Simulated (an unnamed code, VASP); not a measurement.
# Two plane-wave programs on HfOs

File INCAR:

```
SYSTEM = HfOs
PREC = Accurate
ENCUT = 520
EDIFF = 1E-7
ISMEAR = 0
SIGMA = 0.15
LREAL = .False.
LASPH = .True.
NELM = 60
ALGO = Fast
ISIF = 2
LWAVE = .False.
LCHARG = .False.
NBANDS = 16
```

File KPOINTS:

```
Automatic mesh
0
Gamma
  16 16 16
  0 0 0
```

The input POSCAR:

```
HfOs
1.0
    3.2832531384      0.3947606413      0.3947606413
    0.3947606413      3.2832531384      0.3947606413
    0.3947606413      0.3947606413      3.2832531384
Hf Os
1 1
Direct
    0.0000000000      0.0000000000      0.0000000000
    0.5000000000      0.5000000000      0.5000000000
```

Input for the unnamed code:

```yaml
crystal:
  lattice:
    - [3.2832531384, 0.3947606413, 0.3947606413]
    - [0.3947606413, 3.2832531384, 0.3947606413]
    - [0.3947606413, 0.3947606413, 3.2832531384]
  atoms:
    - { symbol: Hf, position: [0.0, 0.0, 0.0] }
    - { symbol: Os, position: [0.5, 0.5, 0.5] }
basis:
  ecutwfc: 420
kpoints:
  mp_grid: { grid: [16, 16, 16] }
hamiltonian:
  xc: lda
scf:
  occupations: { method: gaussian, width: 0.15 }
output:
  forces: true
  stress: true
  eigenvalues: true
```

Alike in both runs: task single point; functional LDA; k mesh 16 × 16 × 16; occupations gaussian, width 0.15 eV; no spin polarisation.

|  | VASP | unnamed code |
| --- | --- | --- |
| version | VASP 6.6.1 | unnamed code |
| potentials or method | VASP PAW LDA potentials, release 64 (Hf_pv, Os) | scalar-relativistic, plane waves, PAW |
| plane-wave cutoff (eV) | 520 | 420 |
| valence electrons in the cell | 18 | 42 |

```csv
,VASP,unnamed code,unnamed code less VASP
gap on the k mesh at the Fermi level (eV),none,none,-
pressure (GPa),5.8,6.0,+0.25
"traceless stress, the component that is largest in VASP (GPa)",-11.87,-12.04,-0.164
```

LDA's correlation is that of Perdew and Zunger in VASP and of Perdew and Wang (1992) in the unnamed code. A gap of «none» marks a metal or a gap that the smearing closes. VASP's potentials hold 18 valence electrons a cell and the unnamed code's 42, so a difference there can come from the potentials and not from the codes.

Spin-orbit coupling is off throughout.
